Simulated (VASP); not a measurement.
Here is a VASP 6.6.1 calculation.

File POSCAR:

```
Mn
1.0
    0.0000000000      1.7357909671      1.7357909671
    1.7357909671      0.0000000000      1.7357909671
    1.7357909671      1.7357909671      0.0000000000
Mn
1
Direct
    0.0000000000      0.0000000000      0.0000000000
```

Contents of INCAR.step1:

```
PREC     = Accurate       # precision mode
ENCUT    = 550            # plane-wave cutoff, eV
ISMEAR   = -1             # smearing method
SIGMA    = 0.1            # smearing width, eV
LREAL    = False          # projectors in reciprocal space
LASPH    = True           # aspherical terms in the spheres
NELM     = 120            # most SCF steps
NBANDS   = 12             # bands
GGA      = PE             # functional
ALGO     = Normal         # electronic algorithm
EDIFF    = 1E-5           # SCF threshold, eV
LWAVE    = True           # write WAVECAR
LCHARG   = False          # write CHGCAR
GGA_COMPAT= False
```

Contents of INCAR.step2:

```
PREC     = Accurate       # precision mode
ENCUT    = 550            # plane-wave cutoff, eV
EDIFF    = 1E-6           # SCF threshold, eV
ISMEAR   = -1             # smearing method
SIGMA    = 0.1            # smearing width, eV
LREAL    = False          # projectors in reciprocal space
LASPH    = True           # aspherical terms in the spheres
NELM     = 120            # most SCF steps
ALGO     = Normal         # electronic algorithm
ISIF     = 2              # what is computed and relaxed
LWAVE    = False          # write WAVECAR
LCHARG   = False          # write CHGCAR
METAGGA  = R2SCAN         # meta-GGA
LMIXTAU  = True         
NBANDS   = 12             # bands
ISTART   = 1            
GGA_COMPAT= False
```

File KPOINTS:

```
Automatic mesh
0
Gamma
  8 8 8
```

Potentials or basis: VASP PAW PBE potentials, release 64 (Mn_pv).

The run is started by

```console
$ cat potpaw_PBE.64/Mn_pv/POTCAR > POTCAR
$ cp INCAR.step1 INCAR
$ mpirun -np 1 vasp_std > vasp.out
$ cp INCAR.step2 INCAR
$ mpirun -np 1 vasp_std > vasp.out
```

(1) What does it give for the pressure?

## Answers

(1) 0.2 GPa.

Caveat: the k points lie up to 0.39 Å⁻¹ apart; the PAW data sets were made with another functional, which shifts forces and pressure a little; the run has no spin polarisation.

Cost: the r2SCAN single point behind this took 29 s of wall time on one MPI rank of AMD EPYC 7R13. The host was shared with other jobs, which can slow a run.
